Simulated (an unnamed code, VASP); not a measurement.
**TlSbO2: VASP beside the unnamed code**

INCAR

```
SYSTEM = TlSbO2
ALGO = Normal
EDIFF = 1E-7
ENCUT = 520
GGA = PE
ISIF = 2
ISMEAR = -1
LASPH = .TRUE.
LCHARG = .FALSE.
LREAL = .FALSE.
LWAVE = .FALSE.
NBANDS = 23
NELM = 60
PREC = Accurate
SIGMA = 0.02
```

Contents of KPOINTS:

```
k-points
0
G
  8 8 8
  0 0 0
```

Contents of POSCAR:

```
TlSbO2
1.0
    1.7545098906      1.0129667577      6.5075440600
   -1.7545098906      1.0129667577      6.5075440600
    0.0000000000     -2.0259335153      6.5075440600
Tl Sb O
1 1 2
Direct
    1.0000000000      0.0000000000      0.0000000000
    0.5000000000      0.5000000000      0.5000000000
    0.2271168170      0.2271168170      0.2271168170
    0.7728831830      0.7728831830      0.7728831830
```

Input for the unnamed code:

```yaml
crystal:
  lattice:
    - [1.7545098906, 1.0129667577, 6.50754406]
    - [-1.7545098906, 1.0129667577, 6.50754406]
    - [0.0, -2.0259335153, 6.50754406]
  atoms:
    - { symbol: Tl, position: [1.0, 0.0, 0.0] }
    - { symbol: Sb, position: [0.5, 0.5, 0.5] }
    - { symbol: O, position: [0.227116817, 0.227116817, 0.227116817] }
    - { symbol: O, position: [0.772883183, 0.772883183, 0.772883183] }
kpoints:
  mp_grid: { grid: [8, 8, 8] }
hamiltonian:
  xc: pbe
scf:
  occupations: { method: fermi_dirac, width: 0.02 }
  n_extra_bands: 5
output:
  forces: true
  stress: true
  eigenvalues: true
```

Alike in both runs: task single point; functional PBE; k mesh 8 × 8 × 8; occupations fermi-dirac, width 0.02 eV; no spin polarisation.

```csv
,VASP,unnamed code
version,VASP 6.6.1,unnamed code
potentials or method,"VASP PAW PBE potentials, release 64 (Tl_d, Sb, O)","plane waves, PAW"
plane-wave cutoff (eV),520,420
valence electrons in the cell,30,40
```

VASP gave:

- pressure (GPa): 2.2
- traceless stress, the component that is largest in VASP (GPa): -0.10
- rms of the force components (eV/Å): 0.032

Task: Estimate the unnamed code's values.

Result: Pressure (GPa): 2.8; traceless stress, the component that is largest in VASP (GPa): -0.21; rms of the force components (eV/Å): 0.052.

Atom by atom the forces differ by 0.020 eV/Å (rms over components). The functional is the same, so the differences come from potentials, cutoffs and numerics. VASP's potentials hold 30 valence electrons a cell and the unnamed code's 40, so a difference there can come from the potentials and not from the codes.

Neither program's run includes spin-orbit coupling.

Time and hardware:

- unnamed code: 2.6 s of wall time on 2 threads of an Arm Neoverse V2, started by `dft run input.yaml --threads 2 --pin off --max-ram 2764MiB --backend cpu --events-out ev --progress --plain --runs-dir out`.

Each time is that of a single run on a host shared with other jobs, which can slow it. A time includes anything else that the run computed. The unnamed code was a development build.
